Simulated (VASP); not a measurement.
A run of VASP 6.6.1 is set up as follows.

The input INCAR:

```
SYSTEM = CdCo3B
PREC     = Accurate       ! precision mode
ENCUT    = 520            ! plane-wave cutoff, eV
EDIFF    = 1E-6           ! SCF threshold, eV
ISMEAR   = 0              ! smearing method
SIGMA    = 0.1            ! smearing width, eV
LREAL    = .False.        ! projectors in reciprocal space
LASPH    = .True.         ! aspherical terms in the spheres
NELM     = 80             ! most SCF steps
ALGO     = Normal         ! electronic algorithm
ISIF     = 2              ! what is computed and relaxed
LWAVE    = .False.        ! write WAVECAR
LCHARG   = .False.        ! write CHGCAR
GGA      = PE             ! functional
NBANDS   = 29             ! bands
```

The input KPOINTS:

```
regular mesh
0
Gamma
  10 10 10
  0 0 0
```

The input POSCAR:

```
CdCo3B
1.0
    3.8875643758      0.0000000000      0.0000000000
    0.0000000000      3.8875643758      0.0000000000
    0.0000000000      0.0000000000      3.8875643758
Cd B Co
1 1 3
Direct
    0.0000000000      0.0000000000      0.0000000000
    0.5000000000      0.5000000000      0.5000000000
    0.5000000000      0.5000000000      0.0000000000
    0.5000000000      0.0000000000      0.5000000000
    0.0000000000      0.5000000000      0.5000000000
```

Potentials or basis: VASP PAW PBE potentials, release 64 (Cd, B, Co).

The run is started by

```sh
$ cat potpaw_PBE.64/Cd/POTCAR potpaw_PBE.64/B/POTCAR potpaw_PBE.64/Co/POTCAR > POTCAR
$ mpirun -np 1 vasp_std > vasp.out
```

(1) Estimate the band gap on the k mesh.

(2) What does it give for the pressure?

## Answers

(1) zero (bands 21 and 22 overlap by 0.28 eV).

(2) -0.9 GPa.

Caveat: the run has no spin polarisation.

The PBE single point behind this (5 atoms in its input) took 42 s on one MPI rank of AMD EPYC 9R45 (Zen 5). The host was shared, so the time is rough.
